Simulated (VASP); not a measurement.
Crystal: TiCo3.

```
Ti Co
1.0
     3.20546    0.00000    0.00000
     0.00000    3.20546    0.00000
     0.00000    0.00000    3.20546
Ti Co
1 3
Cartesian
  0.0000 0.0000 0.0000
  0.0000 1.6027 1.6027
  1.6027 0.0000 1.6027
  1.6027 1.6027 0.0000
```

Base run:

| Property | Result |
| --- | --- |
| Program | VASP 6.6.1 |
| Functional | PBEsol |
| Potentials or basis | VASP PAW PBE potentials, release 64 (Ti_sv, Co) |
| Cutoff | 520 eV |
| k mesh | 12 × 12 × 12 |
| Occupations | gaussian, width 0.15 eV |
| Spin | collinear spin, ferromagnetic start |
| Starting moments | [1.0, 2.2, 2.2, 2.2] μB |
| Fixed moment | 7.6 μB |

Its results: pressure 187.1 GPa; site moments Ti +1.17; Co +2.10 μB.

The run is repeated on the same cell with these changes: fixed moment from 7.6 μB to 3.04 μB; moments at the start from [1.0, 2.2, 2.2, 2.2] to [0.4, 0.88, 0.88, 0.88]. What comes out?

Pressure 138.5 GPa; site moments Ti -0.04; Co +1.01 μB.

Caveats: the cell stands under pressure; the PAW data sets were made with another functional, which shifts forces and pressure a little; the total moment is fixed, so each spin has its own Fermi level and the state may be an excited one.

Run times: of two timed runs behind this (PBEsol single point; inputs of 4 atoms), the shorter took 71 s of wall time and the longer 75 s, on one MPI rank of Intel Xeon 6975P-C (Granite Rapids). Launch command: `mpirun -np 1 vasp_std > vasp.out`. The hosts were shared, so the times are rough.
